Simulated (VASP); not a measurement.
# CrBr2 (Fm-3m) in VASP: single point with LDA+U

Aim: the single point of CrBr2 with LDA+U.

Everything below comes from runs of VASP 6.6.1. Logs are shortened: lines on timing, memory, paths and dates and some standing lists are left out, and cuts for length are marked.

## (1) The cell of the first run

It takes space group Fm-3m (No. 225, cubic). The conventional cell has a = 6.615 Å, b = 6.615 Å, c = 6.615 Å, α = 90.00°, β = 90.00°, γ = 90.00°. Within 3.8 Å of Cr (site symmetry m-3m) lie 8 Br at 2.86 Å. Br (site symmetry -43m) has 4 Cr at 2.86 Å and 6 Br at 3.31 Å within 3.8 Å.

## (2) Single point, LDA+U

The input, INCAR:

```
SYSTEM = CrBr2
  ALGO = Normal
  EDIFF = 1E-6
  ENCUT = 500
  GGA_COMPAT = .False.
  ISIF = 2
  ISMEAR = 0
  LASPH = .True.
  LCHARG = .False.
  LDAU = .True.
  LDAUJ = 0.9 0
  LDAUL = 2 -1
  LDAUPRINT = 1
  LDAUTYPE = 1
  LDAUU = 5 0
  LMAXMIX = 4
  LREAL = .False.
  LWAVE = .False.
  NBANDS = 20
  NELM = 200
  PREC = Accurate
  SIGMA = 0.05
```

The input, KPOINTS:

```
k-points
0
Gamma
  5 5 5
  0 0 0
```

The input, POSCAR:

```
CrBr2
1.0
    0.0000000000      3.3075303600      3.3075303600
    3.3075303600      0.0000000000      3.3075303600
    3.3075303600      3.3075303600      0.0000000000
Cr Br
1 2
Direct
    0.0000000000      0.0000000000      0.0000000000
    0.2500000000      0.2500000000      0.2500000000
    0.7500000000      0.7500000000      0.7500000000
```

Potentials or basis: VASP PAW LDA potentials, release 64 (Cr_pv, Br).

On the command line:

```
cat potpaw_LDA.64/Cr_pv/POTCAR potpaw_LDA.64/Br/POTCAR > POTCAR
mpirun -np 1 vasp_std > vasp.out
```

OUTCAR:

```text
SYSTEM = CrBr2
   EDIFF = 1E-6
   ENCUT = 500
   ISIF = 2
   ISMEAR = 0
   LASPH = .True.
   LREAL = .False.
   NELM = 200
   PREC = Accurate

 ion  position               nearest neighbor table
   1  0.000  0.000  0.000-   3 2.86   3 2.86   3 2.86   2 2.86   3 2.86   2 2.86   2 2.86   2 2.86

   2  0.250  0.250  0.250-   1 2.86   1 2.86   1 2.86   1 2.86
   3  0.750  0.750  0.750-   1 2.86   1 2.86   1 2.86   1 2.86

  LATTYP: Found a face centered cubic cell.
 ALAT       =     6.6150607200

  Lattice vectors:

 A1 = (   0.0000000000,   3.3075303600,   3.3075303600)
 A2 = (   3.3075303600,   0.0000000000,   3.3075303600)
 A3 = (   3.3075303600,   3.3075303600,   0.0000000000)

Analysis of symmetry for initial positions (statically):
=====================================================================
 Subroutine PRICEL returns:
 Original cell was already a primitive cell.

 Routine SETGRP: Setting up the symmetry group for a
 face centered cubic supercell.

 Subroutine GETGRP returns: Found 48 space group operations
 (whereof 48 operations were pure point group operations)
 out of a pool of 48 trial point group operations.

The static configuration has the point symmetry O_h .

Analysis of symmetry for dynamics (positions and initial velocities):
=====================================================================
 Subroutine PRICEL returns:
 Original cell was already a primitive cell.

 Routine SETGRP: Setting up the symmetry group for a
 face centered cubic supercell.

 Subroutine GETGRP returns: Found 48 space group operations
 (whereof 48 operations were pure point group operations)
 out of a pool of 48 trial point group operations.

The dynamic configuration has the point symmetry O_h .

 Subroutine INISYM returns: Found 48 space group operations
 (whereof 48 operations are pure point group operations),
 and found     1 'primitive' translations
[... 122 lines left out ...]
 NGX is ok and might be reduce to    36

atom =   1  type =  1  l = 2

 onsite density matrix

spin component  1

  0.0819 -0.0000  0.0000 -0.0000 -0.0000
 -0.0000  0.0819  0.0000 -0.0000 -0.0000
  0.0000  0.0000  0.8941 -0.0000  0.0000
 -0.0000 -0.0000 -0.0000  0.0819  0.0000
 -0.0000 -0.0000  0.0000  0.0000  0.8941

spin component  2

  0.0819 -0.0000  0.0000 -0.0000 -0.0000
 -0.0000  0.0819  0.0000 -0.0000 -0.0000
  0.0000  0.0000  0.8941 -0.0000  0.0000
 -0.0000 -0.0000 -0.0000  0.0819  0.0000
 -0.0000 -0.0000  0.0000  0.0000  0.8941

 occupancies and eigenvectors

  o =  0.0819  v =  1.0000  0.0000  0.0000  0.0000  0.0000  0.0000  0.0000  0.0000  0.0000  0.0000      0.0000  0.0000  0.0000  0.0000  0.0000  0.0000  0.0000  0.0000  0.0000  0.0000
  o =  0.0819  v =  0.0000  0.0000  0.0000  0.0000  0.0000  1.0000  0.0000  0.0000  0.0000  0.0000      0.0000  0.0000  0.0000  0.0000  0.0000  0.0000  0.0000  0.0000  0.0000  0.0000
  o =  0.0819  v =  0.0000  0.2271 -0.0000 -0.9739 -0.0000  0.0000  0.0000  0.0000  0.0000  0.0000      0.0000  0.0000  0.0000  0.0000  0.0000  0.0000  0.0000  0.0000  0.0000  0.0000
  o =  0.0819  v =  0.0000  0.0000  0.0000  0.0000  0.0000  0.0000  0.2271 -0.0000 -0.9739 -0.0000      0.0000  0.0000  0.0000  0.0000  0.0000  0.0000  0.0000  0.0000  0.0000  0.0000
  o =  0.0819  v =  0.0000  0.0000  0.0000  0.0000  0.0000  0.0000 -0.9739 -0.0000 -0.2271  0.0000      0.0000  0.0000  0.0000  0.0000  0.0000  0.0000  0.0000  0.0000  0.0000  0.0000
  o =  0.0819  v =  0.0000 -0.9739 -0.0000 -0.2271  0.0000  0.0000  0.0000  0.0000  0.0000  0.0000      0.0000  0.0000  0.0000  0.0000  0.0000  0.0000  0.0000  0.0000  0.0000  0.0000
  o =  0.8941  v =  0.0000  0.0000  0.0000  0.0000  0.0000  0.0000 -0.0000  0.9224  0.0000 -0.3862      0.0000  0.0000  0.0000  0.0000  0.0000  0.0000  0.0000  0.0000  0.0000  0.0000
  o =  0.8941  v =  0.0000 -0.0000  0.9224  0.0000 -0.3862  0.0000  0.0000  0.0000  0.0000  0.0000      0.0000  0.0000  0.0000  0.0000  0.0000  0.0000  0.0000  0.0000  0.0000  0.0000
  o =  0.8941  v =  0.0000  0.0000  0.3862  0.0000  0.9224  0.0000  0.0000  0.0000  0.0000  0.0000      0.0000  0.0000  0.0000  0.0000  0.0000  0.0000  0.0000  0.0000  0.0000  0.0000
  o =  0.8941  v =  0.0000  0.0000  0.0000  0.0000  0.0000  0.0000  0.0000  0.3862  0.0000  0.9224      0.0000  0.0000  0.0000  0.0000  0.0000  0.0000  0.0000  0.0000  0.0000  0.0000

 number of electron      25.9999989 magnetization

 Free energy of the ion-electron system (eV)
  ---------------------------------------------------
  ext. energy  EPLUGINS =         0.00000000
  ---------------------------------------------------
  free energy    TOTEN  =       -10.89836125 eV

  energy without entropy =      -10.89836125  energy(sigma->0) =      -10.89836125

 E-fermi :   2.9139     XC(G=0):  -9.8041

 val. band max:        2.6708983377   @ k =  -0.4000   0.4000   0.0000
 cond. band min:       5.0376470330   @ k =  -0.4000   0.4000   0.0000
 fundamental gap:      2.3667486952
 Fermi energy:         2.9138593054

 k-point     1 :       0.0000    0.0000    0.0000
  band No.  band energies     occupation
      1     -39.1488      2.00000
      2     -39.1488      2.00000
      3     -39.1488      2.00000
      4     -12.4769      2.00000
      5     -10.6148      2.00000
      6      -0.8153      2.00000
[... 219 lines left out ...]
     19       9.5210      0.00000
     20      10.5389      0.00000

------------------------ aborting loop because EDIFF is reached ----------------------------------------

  FORCE on cell =-STRESS in cart. coord.  units (eV):
  Direction    XX          YY          ZZ          XY          YZ          ZX
  --------------------------------------------------------------------------------------
  -------------------------------------------------------------------------------------
  Total       -3.2800228     -3.2800228     -3.2800228      0.0000000     -0.0000000      0.0000000
  in kB      -72.6182755    -72.6182755    -72.6182755      0.0000000     -0.0000000      0.0000000
  external PRESSURE =     -72.6182755 kB  Pullay stress =       0.0000000 kB

 VOLUME and BASIS-vectors are now :
 -----------------------------------------------------------------------------
  energy-cutoff  :      500.00
  volume of cell :       72.37
      direct lattice vectors                 reciprocal lattice vectors
     0.000000000  3.307530360  3.307530360    -0.151170192  0.151170192  0.151170192
     3.307530360  0.000000000  3.307530360     0.151170192 -0.151170192  0.151170192
     3.307530360  3.307530360  0.000000000     0.151170192  0.151170192 -0.151170192

 POSITION                                       TOTAL-FORCE (eV/Angst)
 -----------------------------------------------------------------------------------
      0.00000      0.00000      0.00000         0.000000      0.000000      0.000000
      1.65377      1.65377      1.65377        -0.000000     -0.000000     -0.000000
      4.96130      4.96130      4.96130         0.000000      0.000000      0.000000
 -----------------------------------------------------------------------------------
    total drift:                               -0.000000      0.000000      0.000000

  FREE ENERGIE OF THE ION-ELECTRON SYSTEM (eV)
  ---------------------------------------------------
  free  energy   TOTEN  =       -10.8983612506 eV

  energy  without entropy=      -10.8983612506  energy(sigma->0) =      -10.89836125
```

OSZICAR:

```text
N       E                     dE             d eps       ncg     rms          rms(c)
DAV:   1     0.195486604816E+03    0.19549E+03   -0.13032E+04   440   0.117E+03
DAV:   2     0.353795172478E+01   -0.19195E+03   -0.18467E+03   436   0.282E+02
DAV:   3    -0.964693260235E+01   -0.13185E+02   -0.13043E+02   496   0.764E+01
DAV:   4    -0.989180529898E+01   -0.24487E+00   -0.24444E+00   468   0.105E+01
DAV:   5    -0.990277036956E+01   -0.10965E-01   -0.10961E-01   636   0.181E+00    0.110E+01
DAV:   6    -0.112736121877E+02   -0.13708E+01   -0.34927E+01   444   0.348E+01    0.152E+01
DAV:   7    -0.989020569515E+01    0.13834E+01   -0.33472E+01   440   0.328E+01    0.502E+00
DAV:   8    -0.105979658628E+02   -0.70776E+00   -0.64875E-01   460   0.399E+00    0.279E+00
DAV:   9    -0.108974443040E+02   -0.29948E+00   -0.48639E-01   436   0.346E+00    0.336E-01
DAV:  10    -0.108984627267E+02   -0.10184E-02   -0.24196E-02   460   0.118E+00    0.202E-01
DAV:  11    -0.108983507928E+02    0.11193E-03   -0.19771E-03   484   0.197E-01    0.406E-02
DAV:  12    -0.108983511342E+02   -0.34138E-06   -0.16785E-04   492   0.929E-02    0.372E-02
DAV:  13    -0.108983622959E+02   -0.11162E-04   -0.56005E-05   456   0.494E-02    0.112E-02
DAV:  14    -0.108983613410E+02    0.95483E-06   -0.20020E-05   476   0.258E-02    0.400E-03
DAV:  15    -0.108983612506E+02    0.90427E-07   -0.10957E-06   292   0.613E-03
   1 F= -.10898361E+02 E0= -.10898361E+02  d E =-.150695E-12
```

stdout:

```text
POSCAR found type information on POSCAR CrBr
 POSCAR found :  2 types and       3 ions
 scaLAPACK will be used
 LDA part: xc-table for (Slater(with rela. corr.)+CA(PZ))
 , standard interpolation
 POSCAR, INCAR and KPOINTS ok, starting setup
 FFT: planning ... GRIDC
 FFT: planning ... GRID_SOFT
 FFT: planning ... GRID
 WAVECAR not read
 entering main loop
```

Run time: 17 s. Hardware: 1 thread of Intel Xeon 8481C, shared host; peak memory 0.17 GiB.

Results:

- Free energy: -10.8984 eV
- Pressure: -7.3 GPa
- Band gap on the k mesh: 2.37 eV

Eigenvalues of the final occupation matrices:
| site | spin | trace | eigenvalues |
| --- | --- | --- | --- |
| site 1 d | 1 | 2.03 | 0.08 0.08 0.08 0.89 0.89 |
| site 1 d | 2 | 2.03 | 0.08 0.08 0.08 0.89 0.89 |

Caveat: the cell stands under tension; an odd mesh through Γ misses points on the zone boundary, where band edges can lie; the run has no spin polarisation. Spin polarisation is off, so any magnetic state and its effect on volume and gap are missing.
